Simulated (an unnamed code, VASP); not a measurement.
## Two plane-wave programs on SnO2

Contents of INCAR:

```
SYSTEM = SnO2
ALGO = Normal ; EDIFF = 1E-6
ENCUT = 520 ; GGA = CA
ISIF = 2 ; ISMEAR = 0
LASPH = .True. ; LCHARG = .True.
LELF = .True. ; LREAL = .False.
LVHAR = .True. ; LWAVE = .False.
NBANDS = 35 ; NELM = 80
PREC = Accurate ; SIGMA = 0.05
```

File KPOINTS:

```
k-points
0
Gamma
  10 10 10
  0 0 0
```

POSCAR

```
SnO2
1.0
   -2.0000686112      2.0000686112      5.1236788559
    2.0000686112     -2.0000686112      5.1236788559
    2.0000686112      2.0000686112     -5.1236788559
Sn O
2 4
Direct
    0.7442309865      0.2480769955      0.4961539910
    0.0000000000      0.0000000000      0.0000000000
    0.7965225900      0.7965225900      0.0000000000
    0.9534774100      0.4534774100      0.5000000000
    0.2034774100      0.2034774100      0.0000000000
    0.5465225900      0.0465225900      0.5000000000
```

Input for the unnamed code:

```yaml
crystal:
  lattice:
    - [-2.0000686112, 2.0000686112, 5.1236788559]
    - [2.0000686112, -2.0000686112, 5.1236788559]
    - [2.0000686112, 2.0000686112, -5.1236788559]
  atoms:
    - { symbol: Sn, position: [0.7442309865, 0.2480769955, 0.496153991] }
    - { symbol: Sn, position: [0.0, 0.0, 0.0] }
    - { symbol: O, position: [0.79652259, 0.79652259, 0.0] }
    - { symbol: O, position: [0.95347741, 0.45347741, 0.5] }
    - { symbol: O, position: [0.20347741, 0.20347741, 0.0] }
    - { symbol: O, position: [0.54652259, 0.04652259, 0.5] }
basis:
  ecutwfc: 420
kpoints:
  mp_grid: { grid: [10, 10, 10] }
hamiltonian:
  xc: lda
scf:
  occupations: { method: gaussian, width: 0.05 }
output:
  forces: true
  stress: true
  eigenvalues: true
```

Alike in both runs: task single point; functional LDA; k mesh 10 × 10 × 10; occupations gaussian, width 0.05 eV; no spin polarisation.

|  | VASP | unnamed code |
| --- | --- | --- |
| version | VASP 6.6.1 | unnamed code |
| potentials or method | VASP PAW LDA potentials, release 64 (Sn_d, O) | scalar-relativistic, plane waves, PAW |
| plane-wave cutoff (eV) | 520 | 420 |
| valence electrons in the cell | 52 | 52 |

The unnamed code gave:

| Quantity | Value |
| --- | --- |
| gap on the k mesh at the Fermi level (eV) | 1.49 |
| least direct gap on the mesh (eV) | 1.84 |
| pressure (GPa) | -3.9 |
| traceless stress, the component that is largest in VASP (GPa) | 1.25 |
| rms of the force components (eV/Å) | 0.177 |

Question: Which values does VASP return?

Answer: gap on the k mesh at the Fermi level (eV): 1.52; least direct gap on the mesh (eV): 1.87; pressure (GPa): -3.0; traceless stress, the component that is largest in VASP (GPa): 1.15; rms of the force components (eV/Å): 0.173.

LDA's correlation is that of Perdew and Zunger in VASP and of Perdew and Wang (1992) in the unnamed code. Atom by atom the forces differ by 0.017 eV/Å (rms over components).

Run times:

|  | unnamed code | VASP |
| --- | --- | --- |
| wall time | 32 s | not given |
| run on | 2 threads | 1 core |
| processor | Arm Neoverse V2 | Intel Xeon Platinum 8488C (Sapphire Rapids) |
| launch command | `dft run input.yaml --threads 2 --pin off --max-ram 5120MiB --backend cpu --events-out ev --progress --plain --runs-dir out` | `mpirun -np 1 vasp_std > vasp.out` |

Each time is that of a single run on a host shared with other jobs, which can slow it. A time includes anything else that the run computed. The unnamed code was a development build.
